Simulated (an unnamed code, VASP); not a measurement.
# Be7Te: VASP beside the unnamed code

Contents of INCAR:

```
PREC = Accurate
ENCUT = 600
EDIFF = 1E-6
ISMEAR = 0
SIGMA = 0.2
LREAL = False
LASPH = True
NELM = 80
ALGO = Normal
ISIF = 3
LWAVE = False
LCHARG = False
GGA = PE
IBRION = 2
NSW = 36
EDIFFG = -0.08
```

File KPOINTS:

```
regular mesh
0
Gamma
  4 4 3
```

The input POSCAR:

```
Be7Te
1.0
    4.4250834300      0.0000000000      0.0000000000
   -2.2125417200      3.8322346700      0.0000000000
    0.0000000000      0.0000000000      5.3515710100
Be Te
7 1
Direct
    0.7450971400      0.0000000000      0.7134875400
    0.0000000000      0.7450971400      0.7134875400
    0.2549028600      0.2549028600      0.7134875400
    0.7450971400      0.0000000000      0.2865124600
    0.0000000000      0.7450971400      0.2865124600
    0.2549028600      0.2549028600      0.2865124600
    0.0000000000      0.0000000000      0.5000000000
    0.0000000000      0.0000000000      0.0000000000
```

Input for the unnamed code:

```yaml
crystal:
  lattice:
    - [4.42508343, 0.0, 0.0]
    - [-2.21254172, 3.83223467, 0.0]
    - [0.0, 0.0, 5.35157101]
  atoms:
    - { symbol: Be, position: [0.74509714, 0.0, 0.71348754] }
    - { symbol: Be, position: [0.0, 0.74509714, 0.71348754] }
    - { symbol: Be, position: [0.25490286, 0.25490286, 0.71348754] }
    - { symbol: Be, position: [0.74509714, 0.0, 0.28651246] }
    - { symbol: Be, position: [0.0, 0.74509714, 0.28651246] }
    - { symbol: Be, position: [0.25490286, 0.25490286, 0.28651246] }
    - { symbol: Be, position: [0.0, 0.0, 0.5] }
    - { symbol: Te, position: [0.0, 0.0, 0.0] }
basis:
  ecutwfc: 420
kpoints:
  mp_grid: { grid: [4, 4, 3] }
hamiltonian:
  xc: pbe
scf:
  occupations: { method: gaussian, width: 0.2 }
  lower_state_search: "off"
output:
  forces: true
  stress: true
  eigenvalues: true
relax:
  adjacent_minimum: "off"
  f_tol: 0.08
  max_steps: 16
  cell: { stress_tol: 0.8 }
```

Alike in both runs: task relaxation of cell and atoms; functional PBE; k mesh 4 × 4 × 3; occupations gaussian, width 0.2 eV; no spin polarisation.

```csv
,VASP,unnamed code
version,VASP 6.6.1,unnamed code
potentials or method,"VASP PAW PBE potentials, release 64 (Be, Te)","scalar-relativistic, plane waves, PAW"
plane-wave cutoff (eV),600,420
valence electrons in the cell,20,30
```

The unnamed code gave:

```
gap on the k mesh at the Fermi level, each at its own relaxed structure (eV)  : none
relaxed volume (Å³/atom)                                                      : 12.50
relaxed length of the cell vector where the two differ most in proportion (Å) : 7.821
```

Problem. Which values does VASP return?

Solution. gap on the k mesh at the Fermi level, each at its own relaxed structure (eV): none; relaxed volume (Å³/atom): 12.50; relaxed length of the cell vector where the two differ most in proportion (Å): 7.837.

A gap of «none» marks a metal or a gap that the smearing closes. VASP's potentials hold 20 valence electrons a cell and the unnamed code's 30, so a difference there can come from the potentials and not from the codes.

The k mesh is coarse, so the values compare programs but aren't converged. Neither program's run includes spin-orbit coupling.

Cost of the runs:

- unnamed code: 30 s of wall time on 1 thread of an Intel Xeon at 2.7 GHz, started by `dft run input.yaml --threads 1 --pin off --max-ram 2560MiB --backend cpu --events-out ev --progress --plain --runs-dir out`.

Each time is that of a single run on a shared host, so it is rough. The unnamed code's time covers its whole relaxation, of 16 steps. The unnamed code was a development build.
